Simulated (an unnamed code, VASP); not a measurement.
**Bi6Te in VASP and in the unnamed code**

```
Bi Te
1.0
     9.22616    0.00000    0.00000
    -4.61308    7.99009    0.00000
     0.00000    0.00000    3.25409
Bi Te
6 1
Cartesian
  -1.6532 6.2812 0.0000
  0.0000 3.4178 0.0000
  1.6532 6.2812 0.0000
  6.2663 1.7089 0.0000
  4.6131 4.5723 0.0000
  2.9599 1.7089 0.0000
  0.0000 0.0000 0.0000
```

Alike in both runs: functional PBE; k mesh 6 × 6 × 10; occupations gaussian, width 0.1 eV; no spin polarisation.

The unnamed code relaxed the structure, and its values are those at the end. VASP's run is a single point on that final structure, the one shown.

|  | VASP | unnamed code |
| --- | --- | --- |
| version | VASP 6.6.1 | unnamed code |
| potentials or method | VASP PAW PBE potentials, release 64 (Bi_d, Te) | scalar-relativistic, plane waves, PAW |
| plane-wave cutoff (eV) | 520 | 420 |
| valence electrons in the cell | 96 | 106 |

```tsv
	VASP	unnamed code	unnamed code less VASP
gap on the k mesh at the Fermi level (eV)	none	none	-
pressure (GPa)	-0.1	0.0	+0.06
```

A gap of «none» marks a metal or a gap that the smearing closes. With one functional, cell and mesh, what is left measures potentials, basis and numerics. VASP's potentials hold 96 valence electrons a cell and the unnamed code's 106, so a difference there can come from the potentials and not from the codes.

Spin-orbit coupling is off throughout.

Cost of the runs:

|  | VASP | unnamed code |
| --- | --- | --- |
| wall time | not given | 92 s |
| run on | 1 core | 1 thread |
| processor | Intel Xeon Platinum 8259CL (Skylake/Cascade Lake) | AMD EPYC 9R45 (Zen 5) |
| launch command | `mpirun -np 1 vasp_std > vasp.out` | `dft run input.yaml --threads 1 --pin off --max-ram 2560MiB --backend cpu --events-out ev --progress --plain --runs-dir out` |

Each time is that of a single run on a host shared with other jobs, which can slow it. The unnamed code's time covers its whole relaxation, of 5 steps. The unnamed code was a development build. These times show the scale of the cost.
